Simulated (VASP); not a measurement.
# BaO (Fm-3m) in VASP: single point with HSE06

Aim: the single point of BaO with HSE06.

Program: VASP 6.6.1. These are calculated values, not measurements. Logs are shortened: lines on timing, memory, paths and dates and some standing lists are left out, and cuts for length are marked.

## 1. The cell of the first run

Symmetry: Fm-3m, No. 225, cubic system. Conventional cell: a = 5.544 Å, b = 5.544 Å, c = 5.544 Å, α = 90.00°, β = 90.00°, γ = 90.00°. Within 3.7 Å of Ba (site symmetry m-3m) lie 6 O at 2.77 Å. O (site symmetry m-3m) has 6 Ba at 2.77 Å within 3.7 Å.

## 2. Single point, HSE06

Contents of POSCAR:

```
BaO
1.0
    0.0000000000      2.7719426816      2.7719426816
    2.7719426816      0.0000000000      2.7719426816
    2.7719426816      2.7719426816      0.0000000000
Ba O
1 1
Direct
    0.0000000000      0.0000000000      0.0000000000
    0.5000000000      0.5000000000      0.5000000000
```

Contents of INCAR.step1:

```
  ALGO = Normal
  EDIFF = 1E-5
  ENCUT = 520
  GGA = PE
  GGA_COMPAT = False
  ISIF = 2
  ISMEAR = 0
  LASPH = True
  LCHARG = False
  LREAL = False
  LWAVE = True
  NBANDS = 15
  NELM = 120
  PREC = Accurate
  SIGMA = 0.01
```

Contents of INCAR.step2:

```
  ALGO = Normal
  EDIFF = 1E-6
  ENCUT = 520
  GGA = PE
  GGA_COMPAT = False
  HFSCREEN = 0.2079
  ISIF = 2
  ISMEAR = 0
  ISTART = 1
  LASPH = True
  LCHARG = False
  LHFCALC = True
  LREAL = False
  LWAVE = False
  NBANDS = 15
  NELM = 120
  PREC = Accurate
  PRECFOCK = Normal
  SIGMA = 0.01
```

Contents of KPOINTS:

```
k-points
0
Gamma
  6 6 6
```

Potentials or basis: VASP PAW PBE potentials, release 64 (Ba_sv, O).

Run with:

```bash
$ cat potpaw_PBE.64/Ba_sv/POTCAR potpaw_PBE.64/O/POTCAR > POTCAR
$ cp INCAR.step1 INCAR
$ mpirun -np 1 vasp_std > vasp.out
$ cp INCAR.step2 INCAR
$ mpirun -np 1 vasp_std > vasp.out
```

OUTCAR:

```text
EDIFF = 1E-6
   ENCUT = 520
   GGA = PE
   HFSCREEN = 0.2079
   ISIF = 2
   ISMEAR = 0
   ISTART = 1
   LASPH = True
   LHFCALC = True
   LREAL = False
   NELM = 120
   PREC = Accurate
   PRECFOCK = Normal

 ion  position               nearest neighbor table
   1  0.000  0.000  0.000-   2 2.77   2 2.77   2 2.77   2 2.77   2 2.77   2 2.77
   2  0.500  0.500  0.500-   1 2.77   1 2.77   1 2.77   1 2.77   1 2.77   1 2.77

  LATTYP: Found a face centered cubic cell.
 ALAT       =     5.5438853632

  Lattice vectors:

 A1 = (   0.0000000000,   2.7719426816,   2.7719426816)
 A2 = (   2.7719426816,   0.0000000000,   2.7719426816)
 A3 = (   2.7719426816,   2.7719426816,   0.0000000000)

Analysis of symmetry for initial positions (statically):
=====================================================================
 Subroutine PRICEL returns:
 Original cell was already a primitive cell.

 Routine SETGRP: Setting up the symmetry group for a
 face centered cubic supercell.

 Subroutine GETGRP returns: Found 48 space group operations
 (whereof 48 operations were pure point group operations)
 out of a pool of 48 trial point group operations.

The static configuration has the point symmetry O_h .

Analysis of symmetry for dynamics (positions and initial velocities):
=====================================================================
 Subroutine PRICEL returns:
 Original cell was already a primitive cell.

 Routine SETGRP: Setting up the symmetry group for a
 face centered cubic supercell.

 Subroutine GETGRP returns: Found 48 space group operations
 (whereof 48 operations were pure point group operations)
 out of a pool of 48 trial point group operations.

The dynamic configuration has the point symmetry O_h .

 Subroutine INISYM returns: Found 48 space group operations
 (whereof 48 operations are pure point group operations),
 and found     1 'primitive' translations

----------------------------------------------------------------------------------------

                                     Primitive cell

  volume of cell :      42.5974

  direct lattice vectors                    reciprocal lattice vectors
     0.000000000  2.771942682  2.771942682    -0.180378910  0.180378910  0.180378910
     2.771942682  0.000000000  2.771942682     0.180378910 -0.180378910  0.180378910
     2.771942682  2.771942682  0.000000000     0.180378910  0.180378910 -0.180378910

  length of vectors
     3.920118934  3.920118934  3.920118934     0.312425437  0.312425437  0.312425437

  position of ions in fractional coordinates (direct lattice)
     0.000000000  0.000000000  0.000000000
     0.500000000  0.500000000  0.500000000

  ion indices of the primitive-cell ions
   primitive index   ion index
                 1           1
                 2           2

----------------------------------------------------------------------------------------

 KPOINTS: k-points

Automatic generation of k-mesh.
 Grid dimensions read from file:
 generate k-points for:    6    6    6

 Generating k-lattice:

  Cartesian coordinates                     Fractional coordinates (reciprocal lattice)
    -0.030063152  0.030063152  0.030063152     0.166666667  0.000000000  0.000000000
     0.030063152 -0.030063152  0.030063152     0.000000000  0.166666667  0.000000000
     0.030063152  0.030063152 -0.030063152     0.000000000  0.000000000  0.166666667

  Length of vectors
     0.052070906  0.052070906  0.052070906

  Shift w.r.t. Gamma in fractional coordinates (k-lattice)
     0.000000000  0.000000000  0.000000000

 Subroutine IBZKPT returns following result:
 ===========================================

 Found     16 irreducible k-points:

 Following reciprocal coordinates:
            Coordinates               Weight
  0.000000  0.000000  0.000000      1.000000
  0.166667  0.000000  0.000000      8.000000
  0.333333  0.000000  0.000000      8.000000
  0.500000  0.000000  0.000000      4.000000
  0.166667  0.166667  0.000000      6.000000
  0.333333  0.166667  0.000000     24.000000
[... 8 lines left out ...]
 -0.333333  0.333333  0.166667     24.000000
 -0.333333  0.500000  0.166667     12.000000
   k-points           NKPTS =     16   k-points in BZ     NKDIM =    216   number of bands    NBANDS=     15
   number of dos      NEDOS =    301   number of ions     NIONS =      2
   total plane-waves  NPLWV =  27000
   dimension x,y,z NGX =    30 NGY =   30 NGZ =   30
   dimension x,y,z NGXF=    60 NGYF=   60 NGZF=   60
   ions per type =               1   1
   NGX,Y,Z   is equivalent  to a cutoff of  12.72, 12.72, 12.72 a.u.
   NGXF,Y,Z  is equivalent  to a cutoff of  25.45, 25.45, 25.45 a.u.
 SYSTEM =  unknown system
   PREC   = accura    normal or accurate (medium, high low for compatibility)
   ISTART =      1    job   : 0-new  1-cont  2-samecut
   ICHARG =      0    charge: 1-file 2-atom 10-const
   ISPIN  =      1    spin polarized calculation?
   LNONCOLLINEAR =      F non collinear calculations
   LSORBIT =      F    spin-orbit coupling
   LASPH  =      T    aspherical Exc in radial PAW
   ENCUT  =  520.0 eV  38.22 Ry    6.18 a.u.   7.29  7.29  7.29*2*pi/ulx,y,z
   NELM   =    120;   NELMIN=  2; NELMDL=  0     # of ELM steps
   EDIFF  = 0.1E-05   stopping-criterion for ELM
   LREAL  =      F    real-space projection
   EDIFFG = 0.1E-04   stopping-criterion for IOM
   NSW    =      0    number of steps for IOM
   IBRION =     -1    ionic relax: 0-MD 1-quasi-New 2-CG
   NFREE  =      0    steps in history (QN), initial steepest desc. (CG)
   ISIF   =      2    stress and relaxation
   ISYM   =      3    0-nonsym 1-usesym 2-fastsym
   POTIM  = 0.5000    time-step for ionic-motion
   TEBEG  =    0.0;   TEEND  =   0.0 temperature during run
   PSTRESS=    0.0 pullay stress
   NELECT =      16.0000    total number of electrons
   NUPDOWN=      -1.0000    fix difference up-down
   EMIN   =  10.00;   EMAX   =-10.00  energy-range for DOS
   EFERMI =   0.00;   METHOD = LEGACY
   ISMEAR =     0;   SIGMA  =   0.01  broadening in eV -4-tet -1-fermi 0-gaus
   EFERMI_NEDOS =   21; number of points for ismear=-14 and -15
   IALGO  =     38    algorithm
   IMIX   =      1    mixing-type and parameters
     AMIX     =   0.40;   BMIX     =  1.00
     AMIX_MAG =   1.60;   BMIX_MAG =  1.00
  volume/ion in A,a.u.               =      21.30       143.73
  Fermi-wavevector in a.u.,A,eV,Ry     =   1.181192  2.232130 18.983054  1.395215
  Thomas-Fermi vector in A             =   2.317470
   LORBIT       =      0    0 simple, 1 ext, 2 COOP (PROOUT), +10 PAW based schemes
   GGA     = PE    functional components
   LHFCALC =     T    Hartree Fock is set to
   PRECFOCK=normal    Normal, Fast or Accurate (Low or Medium for compatibility)
   ENCUT4O =  -1.0   cutoff for four orbital integrals eV
   NKREDX  =     1    reduce k-point grid by
   NKREDY  =     1    reduce k-point grid by
   NKREDZ  =     1    reduce k-point grid by
   AEXX    =    0.2500 exact exchange contribution
   HFSCREEN=    0.2079 screening length (either q_TF or 0.3 A-1)
   HFSCREENC=   0.2079 screening length for correlation (either q_TF or 0.3 A-1)
   ENCUTFOCK=  -1.0 apply spherical cutoff to Coloumb kernel
   IVDW    =     0    specifies the selected vdW correction
   LEPSILON=     F    determine dielectric tensor
   LRPA    =     F    only Hartree local field effects (RPA)
 non-spin polarized calculation
 Gauss-broadening in eV      SIGMA  =   0.01
  energy-cutoff  :      520.00
  volume of cell :       42.60
 maximum number of plane-waves:      1167
 NGX is ok and might be reduce to    30

 number of electron      15.9999999 magnetization

 Free energy of the ion-electron system (eV)
  ---------------------------------------------------
  ext. energy  EPLUGINS =         0.00000000
  ---------------------------------------------------
  free energy    TOTEN  =       -13.86026423 eV

  energy without entropy =      -13.86026423  energy(sigma->0) =      -13.86026423

 E-fermi :   1.0509     XC(G=0):  -7.9447

 val. band max:        0.9094655228   @ k =   0.5000   0.5000   0.0000
 cond. band min:       4.1648920621   @ k =   0.5000   0.5000   0.0000
 fundamental gap:      3.2554265393
 Fermi energy:         1.0508856148

 k-point     1 :       0.0000    0.0000    0.0000
  band No.  band energies     occupation
      1     -26.5006      2.00000
      2     -15.6004      2.00000
      3      -9.9187      2.00000
      4      -9.9187      2.00000
      5      -9.9187      2.00000
      6       0.5211      2.00000
      7       0.5211      2.00000
      8       0.5211      2.00000
      9       5.7704      0.00000
     10       7.0163      0.00000
     11       7.0163      0.00000
     12       7.0163      0.00000
     13       9.3505      0.00000
     14       9.3505      0.00000
     15      12.2939      0.00000

 k-point     2 :       0.1667    0.0000    0.0000
  band No.  band energies     occupation
      1     -26.4319      2.00000
      2     -15.7736      2.00000
      3      -9.9928      2.00000
      4      -9.9475      2.00000
      5      -9.9475      2.00000
      6      -0.0104      2.00000
      7       0.1786      2.00000
      8       0.1786      2.00000
      9       6.6817      0.00000
     10       7.0228      0.00000
     11       7.5469      0.00000
     12       7.5469      0.00000
     13      10.0771      0.00000
     14      10.0771      0.00000
     15      13.9568      0.00000
[... 221 lines left out ...]
      3     -10.8283      2.00000
      4     -10.8222      2.00000
      5     -10.0211      2.00000
      6      -0.6164      2.00000
      7       0.3169      2.00000
      8       0.3428      2.00000
      9       7.0606      0.00000
     10       7.3155      0.00000
     11       9.8012      0.00000
     12      11.0868      0.00000
     13      12.5627      0.00000
     14      14.4220      0.00000
     15      15.0624      0.00000

 k-point    16 :      -0.3333    0.5000    0.1667
  band No.  band energies     occupation
      1     -26.1369      2.00000
      2     -15.9334      2.00000
      3     -11.2838      2.00000
      4     -10.8060      2.00000
      5     -10.1407      2.00000
      6      -0.2298      2.00000
      7       0.6662      2.00000
      8       0.7862      2.00000
      9       5.5076      0.00000
     10       8.5799      0.00000
     11       9.0902      0.00000
     12      12.1328      0.00000
     13      12.3460      0.00000
     14      14.6390      0.00000
     15      14.9260      0.00000

------------------------ aborting loop because EDIFF is reached ----------------------------------------

  FORCE on cell =-STRESS in cart. coord.  units (eV):
  Direction    XX          YY          ZZ          XY          YZ          ZX
  --------------------------------------------------------------------------------------
  -------------------------------------------------------------------------------------
  Total        0.2897182      0.2897182      0.2897182     -0.0000000      0.0000000      0.0000000
  in kB       10.8969167     10.8969167     10.8969167     -0.0000000      0.0000000      0.0000000
  external PRESSURE =      10.8969167 kB  Pullay stress =       0.0000000 kB

 VOLUME and BASIS-vectors are now :
 -----------------------------------------------------------------------------
  energy-cutoff  :      520.00
  volume of cell :       42.60
      direct lattice vectors                 reciprocal lattice vectors
     0.000000000  2.771942682  2.771942682    -0.180378910  0.180378910  0.180378910
     2.771942682  0.000000000  2.771942682     0.180378910 -0.180378910  0.180378910
     2.771942682  2.771942682  0.000000000     0.180378910  0.180378910 -0.180378910

 POSITION                                       TOTAL-FORCE (eV/Angst)
 -----------------------------------------------------------------------------------
      0.00000      0.00000      0.00000        -0.000000      0.000000     -0.000000
      2.77194      2.77194      2.77194         0.000000      0.000000      0.000000
 -----------------------------------------------------------------------------------
    total drift:                                0.000000      0.000000      0.000000

  FREE ENERGIE OF THE ION-ELECTRON SYSTEM (eV)
  ---------------------------------------------------
  free  energy   TOTEN  =       -13.8602642279 eV

  energy  without entropy=      -13.8602642279  energy(sigma->0) =      -13.86026423
```

Run time: 49 min. Hardware: 1 thread of Oxide Virtual Turin-like, shared host; peak memory 0.26 GiB.

What came out:

```
Free energy            : -13.8603 eV
Pressure               : 1.1 GPa
Band gap on the k mesh : 3.26 eV
```

Caveat: the PAW data sets were made with another functional, which shifts forces and pressure a little; spin-orbit coupling is left out, which moves the levels of the heavy elements. A k mesh can miss the band edges.
